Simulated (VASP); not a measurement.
# MnSe (Fm-3m) in VASP: single point with LDA+U

Aim: the single point of MnSe with LDA+U.

Everything below comes from runs of VASP 6.6.1. Logs are shortened: lines on timing, memory, paths and dates and some standing lists are left out, and cuts for length are marked.

## (1) The cell of the first run

It takes space group Fm-3m (No. 225, cubic). Conventional cell: a = 5.448 Å, b = 5.448 Å, c = 5.448 Å, α = 90.00°, β = 90.00°, γ = 90.00°. Within 3.6 Å of Mn (site symmetry m-3m) lie 6 Se at 2.72 Å. Within 3.6 Å of Se (site symmetry m-3m) lie 6 Mn at 2.72 Å.

## (2) Single point, LDA+U

INCAR reads:

```
SYSTEM = MnSe
ALGO     = Normal         ! electronic algorithm
EDIFF    = 1E-6           ! SCF threshold, eV
ENCUT    = 500            ! plane-wave cutoff, eV
GGA      = CA             ! functional
GGA_COMPAT= .False.      
ISIF     = 2              ! what is computed and relaxed
ISMEAR   = 0              ! smearing method
LASPH    = .True.         ! aspherical terms in the spheres
LCHARG   = .True.         ! write CHGCAR
LDAU     = .True.         ! DFT+U
LDAUJ    = 0 0          
LDAUL    = 2 -1           ! shell
LDAUPRINT= 1            
LDAUTYPE = 2            
LDAUU    = 8 0            ! U, eV
LELF     = .True.         ! ELF
LMAXMIX  = 4              ! l up to which the mixer works
LREAL    = .False.        ! projectors in reciprocal space
LVHAR    = .True.       
LWAVE    = .False.        ! write WAVECAR
NBANDS   = 16             ! bands
NELM     = 200            ! most SCF steps
PREC     = Accurate       ! precision mode
SIGMA    = 0.05           ! smearing width, eV
```

KPOINTS reads:

```
k-points
0
Gamma
  6 6 6
  0 0 0
```

POSCAR reads:

```
MnSe
1.0
    0.0000000000      2.7239995800      2.7239995800
    2.7239995800      0.0000000000      2.7239995800
    2.7239995800      2.7239995800      0.0000000000
Mn Se
1 1
Direct
    0.0000000000      0.0000000000      0.0000000000
    0.5000000000      0.5000000000      0.5000000000
```

Potentials or basis: VASP PAW LDA potentials, release 64 (Mn_pv, Se).

Started as:

```
$ cat potpaw_LDA.64/Mn_pv/POTCAR potpaw_LDA.64/Se/POTCAR > POTCAR
$ mpirun -np 1 vasp_std > vasp.out
```

OUTCAR:

```text
SYSTEM = MnSe
   EDIFF = 1E-6
   ENCUT = 500
   GGA = CA
   ISIF = 2
   ISMEAR = 0
   LASPH = .True.
   LREAL = .False.
   NELM = 200
   PREC = Accurate

 ion  position               nearest neighbor table
   1  0.000  0.000  0.000-   2 2.72   2 2.72   2 2.72   2 2.72   2 2.72   2 2.72
   2  0.500  0.500  0.500-   1 2.72   1 2.72   1 2.72   1 2.72   1 2.72   1 2.72

  LATTYP: Found a face centered cubic cell.
 ALAT       =     5.4479991600

  Lattice vectors:

 A1 = (   0.0000000000,   2.7239995800,   2.7239995800)
 A2 = (   2.7239995800,   0.0000000000,   2.7239995800)
 A3 = (   2.7239995800,   2.7239995800,   0.0000000000)

Analysis of symmetry for initial positions (statically):
=====================================================================
 Subroutine PRICEL returns:
 Original cell was already a primitive cell.

 Routine SETGRP: Setting up the symmetry group for a
 face centered cubic supercell.

 Subroutine GETGRP returns: Found 48 space group operations
 (whereof 48 operations were pure point group operations)
 out of a pool of 48 trial point group operations.

The static configuration has the point symmetry O_h .

Analysis of symmetry for dynamics (positions and initial velocities):
=====================================================================
 Subroutine PRICEL returns:
 Original cell was already a primitive cell.

 Routine SETGRP: Setting up the symmetry group for a
 face centered cubic supercell.

 Subroutine GETGRP returns: Found 48 space group operations
 (whereof 48 operations were pure point group operations)
 out of a pool of 48 trial point group operations.

The dynamic configuration has the point symmetry O_h .

 Subroutine INISYM returns: Found 48 space group operations
 (whereof 48 operations are pure point group operations),
 and found     1 'primitive' translations

----------------------------------------------------------------------------------------

                                     Primitive cell

  volume of cell :      40.4251
[... 130 lines left out ...]
 -0.0000  0.0000  0.0538  0.0000 -0.0000
 -0.0000  0.0000  0.0000  0.8341 -0.0000
  0.0000  0.0000 -0.0000 -0.0000  0.0538

spin component  2

  0.8341  0.0000 -0.0000 -0.0000  0.0000
  0.0000  0.8341  0.0000  0.0000  0.0000
 -0.0000  0.0000  0.0538  0.0000 -0.0000
 -0.0000  0.0000  0.0000  0.8341 -0.0000
  0.0000  0.0000 -0.0000 -0.0000  0.0538

 occupancies and eigenvectors

  o =  0.0538  v =  0.0000  0.0000  1.0000  0.0000 -0.0025  0.0000  0.0000  0.0000  0.0000  0.0000      0.0000  0.0000  0.0000  0.0000  0.0000  0.0000  0.0000  0.0000  0.0000  0.0000
  o =  0.0538  v =  0.0000  0.0000  0.0000  0.0000  0.0000  0.0000  0.0000  1.0000  0.0000 -0.0025      0.0000  0.0000  0.0000  0.0000  0.0000  0.0000  0.0000  0.0000  0.0000  0.0000
  o =  0.0538  v =  0.0000  0.0000  0.0025 -0.0000  1.0000  0.0000  0.0000  0.0000  0.0000  0.0000      0.0000  0.0000  0.0000  0.0000  0.0000  0.0000  0.0000  0.0000  0.0000  0.0000
  o =  0.0538  v =  0.0000  0.0000  0.0000  0.0000  0.0000  0.0000  0.0000  0.0025 -0.0000  1.0000      0.0000  0.0000  0.0000  0.0000  0.0000  0.0000  0.0000  0.0000  0.0000  0.0000
  o =  0.8341  v =  0.0000  0.0000  0.0000  0.0000  0.0000  1.0000  0.0000  0.0000  0.0000  0.0000      0.0000  0.0000  0.0000  0.0000  0.0000  0.0000  0.0000  0.0000  0.0000  0.0000
  o =  0.8341  v =  1.0000  0.0000  0.0000  0.0000  0.0000  0.0000  0.0000  0.0000  0.0000  0.0000      0.0000  0.0000  0.0000  0.0000  0.0000  0.0000  0.0000  0.0000  0.0000  0.0000
  o =  0.8341  v =  0.0000  0.0000  0.0000  0.0000  0.0000  0.0000 -0.9191  0.0000 -0.3940  0.0000      0.0000  0.0000  0.0000  0.0000  0.0000  0.0000  0.0000  0.0000  0.0000  0.0000
  o =  0.8341  v =  0.0000 -0.9191  0.0000 -0.3940  0.0000  0.0000  0.0000  0.0000  0.0000  0.0000      0.0000  0.0000  0.0000  0.0000  0.0000  0.0000  0.0000  0.0000  0.0000  0.0000
  o =  0.8341  v =  0.0000 -0.3940  0.0000  0.9191  0.0000  0.0000  0.0000  0.0000  0.0000  0.0000      0.0000  0.0000  0.0000  0.0000  0.0000  0.0000  0.0000  0.0000  0.0000  0.0000
  o =  0.8341  v =  0.0000  0.0000  0.0000  0.0000  0.0000  0.0000 -0.3940  0.0000  0.9191  0.0000      0.0000  0.0000  0.0000  0.0000  0.0000  0.0000  0.0000  0.0000  0.0000  0.0000

 number of electron      19.0000007 magnetization

 Free energy of the ion-electron system (eV)
  ---------------------------------------------------
  ext. energy  EPLUGINS =         0.00000000
  ---------------------------------------------------
  free energy    TOTEN  =        -5.95980057 eV

  energy without entropy =       -5.95191233  energy(sigma->0) =       -5.95585645

 E-fermi :   3.5488     XC(G=0): -10.6457

 val. band max:        3.5323996942   @ k =   0.3333   0.0000   0.0000
 cond. band min:       3.5544693203   @ k =   0.5000   0.0000   0.0000
 fundamental gap:      0.0220696261
 Fermi energy:         3.5487576369

 k-point     1 :       0.0000    0.0000    0.0000
  band No.  band energies     occupation
      1     -41.6225      2.00000
      2     -41.6225      2.00000
      3     -41.6224      2.00000
      4      -9.2554      2.00000
      5       2.5174      2.00000
      6       2.5174      2.00000
[... 281 lines left out ...]
      3     -41.6248      2.00000
      4      -7.9554      2.00000
      5       0.1503      2.00000
      6       0.9622      2.00000
[... 8 lines left out ...]
     15      13.7004      0.00000
     16      13.9424      0.00000

------------------------ aborting loop because EDIFF is reached ----------------------------------------

  FORCE on cell =-STRESS in cart. coord.  units (eV):
  Direction    XX          YY          ZZ          XY          YZ          ZX
  --------------------------------------------------------------------------------------
  -------------------------------------------------------------------------------------
  Total       -2.9542517     -2.9542517     -2.9542517     -0.0000000      0.0000000      0.0000000
  in kB     -117.0865401   -117.0865401   -117.0865401     -0.0000000      0.0000000      0.0000000
  external PRESSURE =    -117.0865401 kB  Pullay stress =       0.0000000 kB

 VOLUME and BASIS-vectors are now :
 -----------------------------------------------------------------------------
  energy-cutoff  :      500.00
  volume of cell :       40.43
      direct lattice vectors                 reciprocal lattice vectors
     0.000000000  2.723999580  2.723999580    -0.183553626  0.183553626  0.183553626
     2.723999580  0.000000000  2.723999580     0.183553626 -0.183553626  0.183553626
     2.723999580  2.723999580  0.000000000     0.183553626  0.183553626 -0.183553626

 POSITION                                       TOTAL-FORCE (eV/Angst)
 -----------------------------------------------------------------------------------
      0.00000      0.00000      0.00000         0.000000      0.000000      0.000000
      2.72400      2.72400      2.72400         0.000000      0.000000     -0.000000
 -----------------------------------------------------------------------------------
    total drift:                               -0.000000      0.000000      0.000000

  FREE ENERGIE OF THE ION-ELECTRON SYSTEM (eV)
  ---------------------------------------------------
  free  energy   TOTEN  =        -5.9598005731 eV

  energy  without entropy=       -5.9519123332  energy(sigma->0) =       -5.95585645
```

OSZICAR:

```text
N       E                     dE             d eps       ncg     rms          rms(c)
DAV:   1     0.134553295035E+03    0.13455E+03   -0.10274E+04   528   0.114E+03
DAV:   2     0.200556254560E+01   -0.13255E+03   -0.12800E+03   560   0.301E+02
DAV:   3    -0.330760388711E+01   -0.53132E+01   -0.52601E+01   656   0.653E+01
[... 13 lines left out ...]
DAV:  17    -0.595970259812E+01    0.12451E-04   -0.49754E-04   520   0.204E-01    0.852E-02
DAV:  18    -0.595982784976E+01   -0.12525E-03   -0.33143E-05   552   0.690E-02    0.650E-02
DAV:  19    -0.595979968702E+01    0.28163E-04   -0.48133E-05   640   0.565E-02    0.150E-02
DAV:  20    -0.595980058687E+01   -0.89985E-06   -0.13837E-05   584   0.259E-02    0.626E-03
DAV:  21    -0.595980057311E+01    0.13756E-07   -0.11686E-06   336   0.132E-02
   1 F= -.59598006E+01 E0= -.59558565E+01  d E =-.788824E-02
```

stdout:

```text
POSCAR found type information on POSCAR MnSe
 POSCAR found :  2 types and       2 ions
 scaLAPACK will be used
 LDA part: xc-table for (Slater(with rela. corr.)+CA(PZ))
 , standard interpolation
 POSCAR, INCAR and KPOINTS ok, starting setup
 FFT: planning ... GRIDC
 FFT: planning ... GRID_SOFT
 FFT: planning ... GRID
 WAVECAR not read
 entering main loop
```

Run time: 11 s. Hardware: 1 thread of Intel Xeon (Emerald Rapids), shared host; peak memory 0.14 GiB.

What came out:

```yaml
Free_energy: -5.9598 eV
Pressure: -11.7 GPa
Band_gap_on_the_k_mesh: zero (an odd number of electrons rules out a gap without spin polarisation)
```

Eigenvalues of the final occupation matrices:
```
    site  spin  trace               eigenvalues
site 1 d     1   2.61  0.05 0.05 0.83 0.83 0.83
site 1 d     2   2.61  0.05 0.05 0.83 0.83 0.83
```

Caveat: the cell stands under tension; an odd number of electrons without spin polarisation forces a metal; a magnetic or distorted state may lie lower; the run has no spin polarisation; U without spin polarisation on a metal has little footing.

The gap in the log of VASP goes by the Fermi energy; the results here count the filled bands.